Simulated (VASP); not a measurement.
# Sc3In2 in VASP: single point with PBE

Aim: the single point of Sc3In2 with PBE.

Everything below comes from runs of VASP 6.6.1. Logs are shortened: lines on timing, memory, paths and dates and some standing lists are left out, and cuts for length are marked.

## (1) The cell of the first run

The cell holds a slab with vacuum, 5 atoms: a = 3.195 Å, b = 3.195 Å, c = 25.759 Å, α = 90.00°, β = 90.00°, γ = 90.00°.

## (2) Single point, PBE, collinear spin

Input file INCAR:

```
PREC = Accurate
ENCUT = 400
EDIFF = 1E-6
ISMEAR = 0
SIGMA = 0.1
LREAL = F
LASPH = T
NELM = 200
ALGO = Normal
ISIF = 2
LWAVE = F
LCHARG = F
ISPIN = 2
MAGMOM = 1 1 1 0 0
LORBIT = 11
LMAXMIX = 4
LDIPOL = T
IDIPOL = 3
DIPOL = 0.5 0.5 0.498
GGA = PE
NBANDS = 42
GGA_COMPAT = F
NELMDL = -8
```

Input file KPOINTS:

```
Automatic mesh
0
Gamma
  8 8 1
```

Input file POSCAR:

```
Sc3In2
1.0
    3.1949435800      0.0000000000      0.0000000000
    0.0000000000      3.1949435800      0.0000000000
    0.0000000000      0.0000000000     25.7594708215
Sc In
3 2
Direct
    0.0000000000      0.0000000000      0.3299757227
    0.0000000000      0.0000000000      0.4988319386
    0.0000000000      0.0000000000      0.6646150515
    0.5000000000      0.5000000000      0.4149878613
    0.5000000000      0.5000000000      0.5835067453
```

Potentials or basis: VASP PAW PBE potentials, release 64 (Sc_sv, In_d).

On the command line:

```
> cat potpaw_PBE.64/Sc_sv/POTCAR potpaw_PBE.64/In_d/POTCAR > POTCAR
> mpirun -np 1 vasp_std > vasp.out
```

OUTCAR:

```text
PREC = Accurate
   ENCUT = 400
   EDIFF = 1E-6
   ISMEAR = 0
   LREAL = F
   LASPH = T
   NELM = 200
   ISIF = 2
   ISPIN = 2
   LORBIT = 11
   GGA = PE
   NELMDL = -8

 ion  position               nearest neighbor table
   1  0.000  0.000  0.330-   4 3.15   4 3.15   4 3.15   4 3.15
   2  0.000  0.000  0.499-   4 3.13   4 3.13   4 3.13   4 3.13   5 3.14   5 3.14   5 3.14   5 3.14

   3  0.000  0.000  0.665-   5 3.08   5 3.08   5 3.08   5 3.08
   4  0.500  0.500  0.415-   2 3.13   2 3.13   2 3.13   2 3.13   1 3.15   1 3.15   1 3.15   1 3.15

   5  0.500  0.500  0.584-   3 3.08   3 3.08   3 3.08   3 3.08   2 3.14   2 3.14   2 3.14   2 3.14

  LATTYP: Found a simple tetragonal cell.
 ALAT       =     3.1949435800
 C/A-ratio  =     8.0625745577

  Lattice vectors:

 A1 = (   3.1949435800,   0.0000000000,   0.0000000000)
 A2 = (   0.0000000000,   3.1949435800,   0.0000000000)
 A3 = (   0.0000000000,   0.0000000000,  25.7594708215)

Analysis of symmetry for initial positions (statically):
=====================================================================
 Subroutine PRICEL returns:
 Original cell was already a primitive cell.

 Routine SETGRP: Setting up the symmetry group for a
 simple tetragonal supercell.

 Subroutine GETGRP returns: Found  8 space group operations
 (whereof  8 operations were pure point group operations)
 out of a pool of 16 trial point group operations.

The static configuration has the point symmetry C_4v.

Analysis of symmetry for dynamics (positions and initial velocities):
=====================================================================
 Subroutine PRICEL returns:
 Original cell was already a primitive cell.

 Routine SETGRP: Setting up the symmetry group for a
 simple tetragonal supercell.

 Subroutine GETGRP returns: Found  8 space group operations
 (whereof  8 operations were pure point group operations)
 out of a pool of 16 trial point group operations.

The dynamic configuration has the point symmetry C_4v.

Analysis of structural, dynamic, and magnetic symmetry:
=====================================================================
 Subroutine PRICEL returns:
 Original cell was already a primitive cell.

 Routine SETGRP: Setting up the symmetry group for a
 simple tetragonal supercell.

 Subroutine GETGRP returns: Found  8 space group operations
 (whereof  8 operations were pure point group operations)
 out of a pool of 16 trial point group operations.

The overall configuration has the point symmetry C_4v.

 Subroutine INISYM returns: Found  8 space group operations
 (whereof  8 operations are pure point group operations),
 and found     1 'primitive' translations

----------------------------------------------------------------------------------------

                                     Primitive cell

  volume of cell :     262.9440

  direct lattice vectors                    reciprocal lattice vectors
     3.194943580  0.000000000  0.000000000     0.312994573  0.000000000  0.000000000
     0.000000000  3.194943580  0.000000000     0.000000000  0.312994573  0.000000000
     0.000000000  0.000000000 25.759470821     0.000000000  0.000000000  0.038820673

  length of vectors
     3.194943580  3.194943580 25.759470821     0.312994573  0.312994573  0.038820673

  position of ions in fractional coordinates (direct lattice)
     0.000000000  0.000000000  0.329975723
     0.000000000  0.000000000  0.498831939
     0.000000000  0.000000000  0.664615052
     0.500000000  0.500000000  0.414987861
     0.500000000  0.500000000  0.583506745

  ion indices of the primitive-cell ions
   primitive index   ion index
                 1           1
                 2           2
                 3           3
                 4           4
                 5           5

----------------------------------------------------------------------------------------

 KPOINTS: Automatic mesh

Automatic generation of k-mesh.
 Grid dimensions read from file:
[... 37 lines left out ...]
   k-points           NKPTS =     15   k-points in BZ     NKDIM =     15   number of bands    NBANDS=     42
   number of dos      NEDOS =    301   number of ions     NIONS =      5
   total plane-waves  NPLWV =  96768
   dimension x,y,z NGX =    24 NGY =   24 NGZ =  168
   dimension x,y,z NGXF=    48 NGYF=   48 NGZF=  336
   ions per type =               3   2
   NGX,Y,Z   is equivalent  to a cutoff of  12.49, 12.49, 10.84 a.u.
   NGXF,Y,Z  is equivalent  to a cutoff of  24.98, 24.98, 21.68 a.u.
 SYSTEM =  unknown system
   PREC   = accura    normal or accurate (medium, high low for compatibility)
   ISTART =      0    job   : 0-new  1-cont  2-samecut
   ICHARG =      2    charge: 1-file 2-atom 10-const
   ISPIN  =      2    spin polarized calculation?
   LNONCOLLINEAR =      F non collinear calculations
   LSORBIT =      F    spin-orbit coupling
   LASPH  =      T    aspherical Exc in radial PAW
   ENCUT  =  400.0 eV  29.40 Ry    5.42 a.u.   5.21  5.21 42.01*2*pi/ulx,y,z
   NELM   =    200;   NELMIN=  2; NELMDL= -8     # of ELM steps
   EDIFF  = 0.1E-05   stopping-criterion for ELM
   LREAL  =      F    real-space projection
   EDIFFG = 0.1E-04   stopping-criterion for IOM
   NSW    =      0    number of steps for IOM
   IBRION =     -1    ionic relax: 0-MD 1-quasi-New 2-CG
   NFREE  =      0    steps in history (QN), initial steepest desc. (CG)
   ISIF   =      2    stress and relaxation
   ISYM   =      2    0-nonsym 1-usesym 2-fastsym
   POTIM  = 0.5000    time-step for ionic-motion
   TEBEG  =    0.0;   TEEND  =   0.0 temperature during run
   PSTRESS=    0.0 pullay stress
   NELECT =      59.0000    total number of electrons
   NUPDOWN=      -1.0000    fix difference up-down
   EMIN   =  10.00;   EMAX   =-10.00  energy-range for DOS
   EFERMI =   0.00;   METHOD = LEGACY
   ISMEAR =     0;   SIGMA  =   0.10  broadening in eV -4-tet -1-fermi 0-gaus
   EFERMI_NEDOS =   21; number of points for ismear=-14 and -15
   IALGO  =     38    algorithm
   IMIX   =      4    mixing-type and parameters
     AMIX     =   0.40;   BMIX     =  1.00
     AMIX_MAG =   1.60;   BMIX_MAG =  1.00
  volume/ion in A,a.u.               =      52.59       354.89
  Fermi-wavevector in a.u.,A,eV,Ry     =   0.994804  1.879908 13.464814  0.989636
  Thomas-Fermi vector in A             =   2.126781
   LORBIT       =     11    0 simple, 1 ext, 2 COOP (PROOUT), +10 PAW based schemes
   GGA     = PE    functional components
   LHFCALC =     F    Hartree Fock is set to
   AEXX    =    0.0000 exact exchange contribution
   IVDW    =     0    specifies the selected vdW correction
   LEPSILON=     F    determine dielectric tensor
   LRPA    =     F    only Hartree local field effects (RPA)
 spin polarized calculation
 Gauss-broadening in eV      SIGMA  =   0.10
  energy-cutoff  :      400.00
  volume of cell :      262.94
 maximum number of plane-waves:      4808
 NGX is ok and might be reduce to    24
   NGX = 11   NGY = 11   NGZ = 85

 dipolmoment           0.000000      0.000000     -0.000490 electrons x Angstroem

 number of electron      59.0000031 magnetization       1.7775197

 dipolmoment           0.000000      0.000000      0.002230 electrons x Angstroem

 Free energy of the ion-electron system (eV)
  ---------------------------------------------------
  ext. energy  EPLUGINS =         0.00000000
  ---------------------------------------------------
  free energy    TOTEN  =       -23.80808496 eV

  energy without entropy =      -23.77761638  energy(sigma->0) =      -23.79285067

 E-fermi :   0.7455     XC(G=0):  -5.2622

 val. band max:        0.7044481785   @ k =   0.3750   0.2500   0.0000
 cond. band min:       0.7494779070   @ k =   0.5000   0.2500   0.0000
 fundamental gap:      0.0450297285
 Fermi energy:         0.7455430345

 spin component 1

 k-point     1 :       0.0000    0.0000    0.0000
  band No.  band energies     occupation
      1     -49.4086      1.00000
      2     -49.3860      1.00000
      3     -49.0377      1.00000
      4     -28.1382      1.00000
      5     -28.1312      1.00000
      6     -27.8676      1.00000
[... 649 lines left out ...]
     40       3.3615      0.00000
     41       4.2158      0.00000
 Fermi energy:         0.7455430345

 spin component 2

 k-point     1 :       0.0000    0.0000    0.0000
  band No.  band energies     occupation
      1     -49.1408      1.00000
      2     -49.0548      1.00000
      3     -48.8407      1.00000
      4     -27.9249      1.00000
      5     -27.8395      1.00000
      6     -27.5859      1.00000
[... 649 lines left out ...]
     40       3.8111      0.00000
     41       4.7860      0.00000
 [bands above 41 left out]

------------------------ aborting loop because EDIFF is reached ----------------------------------------

 vacuum level on the upper side and lower side of the slab       (xc-potential included)         0.021        -0.018

  FORCE on cell =-STRESS in cart. coord.  units (eV):
  Direction    XX          YY          ZZ          XY          YZ          ZX
  --------------------------------------------------------------------------------------
  -------------------------------------------------------------------------------------
  Total        0.0267437      0.0267437     -0.5877583      0.0000000      0.0000000     -0.0000000
  in kB        0.1629555      0.1629555     -3.5813442      0.0000000      0.0000000     -0.0000000
  external PRESSURE =      -1.0851444 kB  Pullay stress =       0.0000000 kB

 VOLUME and BASIS-vectors are now :
 -----------------------------------------------------------------------------
  energy-cutoff  :      400.00
  volume of cell :      262.94
      direct lattice vectors                 reciprocal lattice vectors
     3.194943580  0.000000000  0.000000000     0.312994573  0.000000000  0.000000000
     0.000000000  3.194943580  0.000000000     0.000000000  0.312994573  0.000000000
     0.000000000  0.000000000 25.759470821     0.000000000  0.000000000  0.038820673

 POSITION                                       TOTAL-FORCE (eV/Angst)
 -----------------------------------------------------------------------------------
      0.00000      0.00000      8.50000        -0.000000     -0.000000      0.242167
      0.00000      0.00000     12.84965        -0.000000      0.000000      0.015148
      0.00000      0.00000     17.12013        -0.000000      0.000000      0.003398
      1.59747      1.59747     10.68987         0.000000     -0.000000     -0.255487
      1.59747      1.59747     15.03082         0.000000     -0.000000     -0.005227
 -----------------------------------------------------------------------------------
    total drift:                                0.000000     -0.000000     -0.000634

  FREE ENERGIE OF THE ION-ELECTRON SYSTEM (eV)
  ---------------------------------------------------
  free  energy   TOTEN  =       -23.8080849649 eV

  energy  without entropy=      -23.7776163846  energy(sigma->0) =      -23.79285067

 vacuum level on the upper side and lower side of the slab         4.432         4.392

 total charge

# of ion       s       p       d       tot
------------------------------------------
    1        2.226   6.069   1.028   9.323
    2        2.200   6.110   1.089   9.399
    3        2.221   6.076   1.052   9.349
    4        0.880   0.806   9.836  11.523
    5        0.884   0.825   9.836  11.545
--------------------------------------------------
tot          8.412  19.887  22.841  51.139

 magnetization (x)

# of ion       s       p       d       tot
------------------------------------------
    1        0.014   0.023   0.298   0.335
    2        0.009   0.010   0.231   0.250
    3        0.019   0.030   0.368   0.417
    4       -0.006   0.006   0.003   0.003
    5       -0.007   0.005   0.004   0.002
--------------------------------------------------
tot          0.029   0.075   0.903   1.007
```

Run time: 10 min. Hardware: 1 thread of Intel Xeon Platinum 8375C at 2.90GHz (Ice Lake), shared host; peak memory 0.46 GiB.

Results:

* Free energy: -23.8081 eV
* Largest force: 0.255 eV/Å
* Net moment: 1.78 μB per cell
* Site moments: Sc +0.34, +0.25, +0.42; In +0.00 μB
* Valence electrons inside the program's atomic spheres: Sc 9.32, 9.40, 9.35; In 11.52, 11.54

Forces in eV/Å, atoms in the order of the input:
```
Sc   0.000  0.000  0.242
Sc   0.000  0.000  0.015
Sc   0.000  0.000  0.003
In   0.000  0.000 -0.255
In   0.000  0.000 -0.005
```

Caveat: spin-orbit coupling is left out, which moves the levels of the heavy elements.
